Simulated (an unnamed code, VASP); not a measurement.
# LiNbO3 in VASP and in the unnamed code

Contents of INCAR:

```
PREC     = Accurate       # precision mode
ENCUT    = 600            # plane-wave cutoff, eV
EDIFF    = 1E-6           # SCF threshold, eV
ISMEAR   = 0              # smearing method
SIGMA    = 0.1            # smearing width, eV
LREAL    = F              # projectors in reciprocal space
LASPH    = T              # aspherical terms in the spheres
NELM     = 60             # most SCF steps
ALGO     = Normal         # electronic algorithm
ISIF     = 3              # what is computed and relaxed
LWAVE    = F              # write WAVECAR
LCHARG   = F              # write CHGCAR
GGA      = PE             # functional
IBRION   = 2              # ionic algorithm
NSW      = 90             # ionic steps
EDIFFG   = -0.04          # ionic threshold
```

KPOINTS

```
regular mesh
0
Gamma
  6 6 6
```

The input POSCAR:

```
LiNbO3
1.0
    3.6738667002      0.0000000000      0.0000000000
    0.0000000000      3.6738667002      0.0000000000
    0.0000000000      0.0000000000      3.6905836295
Li Nb O
1 1 3
Direct
    0.0000000000      0.0000000000      0.0000000000
    0.5000000000      0.5000000000      0.5000000000
    0.5000000000      0.5000000000      0.0000000000
    0.5000000000      0.0000000000      0.5000000000
    0.0000000000      0.5000000000      0.5000000000
```

Input for the unnamed code:

```yaml
crystal:
  lattice:
    - [3.6738667002, 0.0, 0.0]
    - [0.0, 3.6738667002, 0.0]
    - [0.0, 0.0, 3.6905836295]
  atoms:
    - { symbol: Li, position: [0.0, 0.0, 0.0] }
    - { symbol: Nb, position: [0.5, 0.5, 0.5] }
    - { symbol: O, position: [0.5, 0.5, 0.0] }
    - { symbol: O, position: [0.5, 0.0, 0.5] }
    - { symbol: O, position: [0.0, 0.5, 0.5] }
basis:
  ecutwfc: 420
kpoints:
  mp_grid: { grid: [6, 6, 6] }
hamiltonian:
  xc: pbe
scf:
  occupations: { method: gaussian, width: 0.1 }
  lower_state_search: "off"
output:
  forces: true
  stress: true
  eigenvalues: true
relax:
  adjacent_minimum: "off"
  f_tol: 0.04
  max_steps: 70
  cell: { stress_tol: 0.4 }
```

Alike in both runs: task relaxation of cell and atoms; functional PBE; k mesh 6 × 6 × 6; occupations gaussian, width 0.1 eV; no spin polarisation.

```csv
,VASP,unnamed code
version,VASP 6.6.1,unnamed code
potentials or method,"VASP PAW PBE potentials, release 64 (Li_sv, Nb_sv, O), cutoff 600 eV","scalar-relativistic, plane waves, PAW"
valence electrons in the cell,34,34
```

|  | VASP | unnamed code | unnamed code less VASP |
| --- | --- | --- | --- |
| gap on the k mesh at the Fermi level, each at its own relaxed structure (eV) | 1.68 | 1.70 | +0.020 |
| relaxed volume (Å³/atom) | 12.35 | 12.36 | +0.006 |
| relaxed length of the cell vector where the two differ most in proportion (Å) | 3.952 | 3.953 | +0.0018 |

Noted on VASP's run: the cutoff is under 1.25 times that of the potentials, so the pressure is a little rough; the volume moved by over 15 %.

Time and hardware:

|  | VASP | unnamed code |
| --- | --- | --- |
| wall time | not given | 13 s |
| run on | 1 core | 1 thread |
| processor | AMD EPYC 7R13 | Intel Xeon 6975P-C (Granite Rapids) |
| launch command | `mpirun -np 1 vasp_std > vasp.out` | `dft run input.yaml --threads 1 --pin off --max-ram 2560MiB --backend cpu --events-out ev --progress --plain --runs-dir out` |

Each time is that of a single run on a host shared with other jobs, which can slow it. The unnamed code's time covers its whole relaxation, of 7 steps. The unnamed code was a development build.
